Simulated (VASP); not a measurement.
A run of VASP 6.6.1 is set up as follows.

INCAR

```
ALGO = Normal
EDIFF = 1E-6
ENCUT = 520
GGA = PE
GGA_COMPAT = False
ISIF = 2
ISMEAR = 0
LASPH = True
LCHARG = False
LREAL = Auto
LWAVE = False
NBANDS = 434
NELECT = 760.0
NELM = 120
PREC = Accurate
SIGMA = 0.02
```

The input KPOINTS:

```
k-points
0
Gamma
  1 1 1
```

File POSCAR:

```
YZr31O63
1.0
   10.2800000000      0.0000000000      0.0000000000
    0.0000000000     10.2800000000      0.0000000000
    0.0000000000      0.0000000000     10.2800000000
Zr Y O
31 1 63
Direct
    0.5083444553     -0.0015661479     -0.0025535019
    0.7529899805      0.2613555447     -0.0034280156
    0.0087189689     -0.0004713035     -0.0125547665
    0.2431293774      0.2504873541      0.0029796693
    0.5002483463      0.4982388132      0.0083071012
    0.7569919261      0.7543776265     -0.0049436770
    0.2623741245     -0.0038400778      0.2654079767
    0.4817509728      0.2588403696      0.2423388132
    0.7541337549      0.5086195525      0.2377031128
    0.4960904669     -0.0167155642      0.5170191634
    0.7614927043      0.2574015564      0.5075300584
    0.7571192607      0.0029842412      0.7480940661
    0.0106261673      0.5132398833      0.0092890078
    0.2687885214      0.7557862840      0.0002778210
   -0.0091811284      0.2540810311      0.2431080739
    0.2450572957      0.5104893969      0.2565542802
    0.5055246109      0.7489644942      0.2528603113
    0.0005428016      0.0044820039      0.4967892023
    0.2408692607      0.2528614786      0.4905188716
    0.4971740272      0.4855375486      0.4977967899
    0.7549204280      0.7601945525      0.5105515564
    0.2538866732     -0.0070810311      0.7480728599
    0.4939831712      0.2557114786      0.7591397860
    0.7476166342      0.5046148833      0.7474951362
    0.0092965953      0.7714255837      0.2402427043
   -0.0158772374      0.5095453307      0.4891670233
    0.2393923152      0.7438876459      0.5013370623
   -0.0047671206      0.2559957198      0.7625756809
    0.2423652724      0.4863837549      0.7458646887
    0.4952377432      0.7354466926      0.7449347276
    0.0085376459      0.7412925097      0.7556272374
    0.7537106031     -0.0069897860      0.2458337549
    0.8736340467      0.3973225681      0.1003511673
    0.8717576848      0.1240272374      0.3936430934
    0.0831691634      0.1567630350      0.0819692607
    0.3725757782      0.3832639105      0.1088415370
    0.6394699416      0.6126526265      0.0905207198
    0.8831714008      0.8884944553      0.1013114786
    0.3965019455      0.1180567121      0.3998069066
    0.6025652724      0.3232544747      0.4012189689
    0.8425735409      0.6147968872      0.3979412451
    0.6537089494      0.1009509728      0.5745611868
    0.8811569066      0.3864429961      0.6111404669
    0.8750541829      0.1223685798      0.8935446498
    0.1311483463      0.6441790856      0.1035576848
    0.3785908560      0.8886947471      0.1125193580
    0.1101969844      0.3781523346      0.4019407588
    0.3555059339      0.6110405642      0.4098179961
    0.6257316148      0.8705722763      0.3961676070
    0.1629972763      0.0933827821      0.5849329767
    0.3810482490      0.3507179961      0.6035904669
    0.6259424125      0.6146026265      0.5919369650
    0.8692315175      0.8918446498      0.6055616732
    0.3773849222      0.1280067121      0.9121170233
    0.6190901751      0.3961805447      0.8909595331
    0.8878615759      0.6217206226      0.8960600195
    0.1340035019      0.8796911479      0.3954122568
    0.1248953307      0.6055624514      0.6038214008
    0.3717103113      0.8539734436      0.6098917315
    0.1149885214      0.3814598249      0.8975419261
    0.3941775292      0.6319380350      0.9038384241
    0.6540687743      0.9053305447      0.9028998054
    0.1417657588      0.8781290856      0.8965684825
    0.8602150778      0.3741706226      0.3546949416
    0.1065930934      0.6314591440      0.3532790856
    0.1373285992      0.3461902724      0.6500647860
    0.3566367704      0.3731964008      0.3554120623
    0.5929713035      0.5886423152      0.3364842412
    0.8870081712      0.8645292802      0.3651761673
    0.1234298638      0.1312343385      0.3428616732
    0.6328084630      0.3653920233      0.6480043774
    0.8756570039      0.6380467899      0.6445310311
    0.1254530156      0.8599941634      0.6475439689
    0.8603121595      0.3682678988      0.8557691634
    0.1431732490      0.6278496109      0.8542821984
    0.1208274319      0.3909587549      0.1532041829
    0.3792095331      0.8637029183      0.3637655642
    0.5844921206      0.1074471790      0.1479403696
    0.3824264591      0.5988750973      0.6541841440
    0.6241612840      0.8665120623      0.6544422179
    0.8971351167      0.1330314202      0.6427977626
    0.3666979572      0.3734335603      0.8590159533
    0.6485493191      0.6530550584      0.8414834630
    0.8900005837      0.8730090467      0.8494347276
    0.1315179961      0.1256290856      0.8416358949
    0.6243986381      0.3652806420      0.1430916342
    0.8801272374      0.6424247082      0.1494563230
    0.1283716926      0.9005359922      0.1450382296
    0.4110447471      0.0956344358      0.6683985409
    0.3924832685      0.8739752918      0.8579746109
    0.6303740272      0.1438336576      0.8591029183
    0.3744178988      0.6331466926      0.1530056420
    0.6283892023      0.8500054475      0.1374353113
    0.8412681907      0.1583994163      0.1452841440
    0.3272293774      0.1498344358      0.1599907588
```

Potentials or basis: VASP PAW PBE potentials, release 64 (Zr_sv, Y_sv, O).

Launch:

```bash
$ cat potpaw_PBE.64/Zr_sv/POTCAR potpaw_PBE.64/Y_sv/POTCAR potpaw_PBE.64/O/POTCAR > POTCAR
$ mpirun -np 1 vasp_gam > vasp.out
```

Q: What does it give for the largest force?

A: 0.105 eV/Å.

Forces on the atoms (eV/Å):
```
Zr   0.017  0.017 -0.012
Zr  -0.011 -0.013 -0.024
Zr   0.006 -0.031  0.011
Zr   0.012  0.017  0.000
Zr  -0.036  0.010  0.024
Zr  -0.006 -0.027  0.020
Zr  -0.003 -0.008 -0.009
Zr   0.024 -0.001 -0.017
Zr  -0.012  0.001  0.007
Zr  -0.005 -0.004  0.003
Zr  -0.003  0.018 -0.001
Zr  -0.020  0.008  0.016
Zr   0.020  0.001  0.000
Zr   0.009  0.019 -0.003
Zr   0.001 -0.014  0.016
Zr  -0.009 -0.034 -0.003
Zr  -0.011  0.006  0.036
Zr  -0.011  0.005 -0.006
Zr  -0.004 -0.012 -0.019
Zr   0.021 -0.029 -0.020
Zr  -0.013  0.001 -0.005
Zr   0.001  0.002  0.006
Zr   0.020 -0.002 -0.021
Zr  -0.010 -0.009  0.005
Zr  -0.019 -0.015  0.018
Zr  -0.013 -0.005  0.009
Zr  -0.015  0.002  0.042
Zr   0.016  0.012 -0.004
Zr  -0.020  0.007  0.005
Zr  -0.014  0.011  0.019
Zr  -0.013 -0.002 -0.013
Y   -0.012  0.004 -0.018
O   -0.004 -0.008  0.009
O   -0.014  0.014 -0.012
O   -0.015  0.015  0.026
O    0.001 -0.005  0.005
O    0.026 -0.009  0.003
O   -0.015  0.007  0.020
O    0.034  0.011 -0.016
O   -0.008 -0.025 -0.023
O   -0.006  0.013 -0.012
O   -0.014  0.005  0.026
O    0.007 -0.003  0.024
O    0.018  0.007  0.011
O    0.009  0.014  0.023
O   -0.010  0.001  0.030
O    0.013  0.006 -0.010
O    0.018 -0.012  0.002
O    0.006  0.036  0.000
O    0.001 -0.007  0.030
O    0.000  0.004  0.005
O   -0.003  0.017  0.014
O   -0.006  0.006  0.031
O    0.027  0.009 -0.004
O    0.021 -0.014 -0.050
O   -0.017  0.003 -0.020
O   -0.011 -0.007 -0.012
O    0.003  0.003 -0.002
O   -0.002 -0.009  0.018
O   -0.006  0.002 -0.011
O    0.005  0.011 -0.011
O    0.005 -0.019 -0.006
O   -0.005  0.003  0.002
O    0.010  0.006  0.003
O    0.009 -0.009  0.011
O    0.000 -0.014 -0.018
O    0.005  0.007  0.017
O    0.003 -0.009  0.014
O   -0.018  0.018  0.012
O   -0.008 -0.013  0.009
O   -0.041  0.019 -0.033
O   -0.009  0.001 -0.013
O   -0.008  0.006 -0.014
O   -0.023 -0.011  0.022
O   -0.004 -0.009  0.024
O    0.013  0.000 -0.016
O    0.012 -0.023  0.009
O    0.023  0.002 -0.103
O    0.003 -0.015 -0.012
O    0.009  0.017  0.012
O    0.000 -0.019 -0.012
O   -0.004  0.017  0.012
O   -0.002  0.004  0.029
O    0.001  0.010  0.011
O    0.028  0.018  0.015
O    0.006 -0.014 -0.015
O    0.007 -0.004 -0.006
O    0.017  0.006 -0.027
O   -0.012  0.025 -0.018
O   -0.001  0.013  0.019
O    0.054 -0.029 -0.075
O    0.009  0.010 -0.023
O    0.028 -0.020  0.000
O   -0.009 -0.009  0.018
O   -0.043  0.017 -0.006
```

Caveat: the k points lie up to 0.61 Å⁻¹ apart; the cell carries a net charge on a neutralising background, which shifts energy and pressure.

Time and hardware: the PBE single point behind this (95 atoms in its input) took 31 min of wall time on one MPI rank of Intel Xeon 8259CL. The host was shared with other jobs.
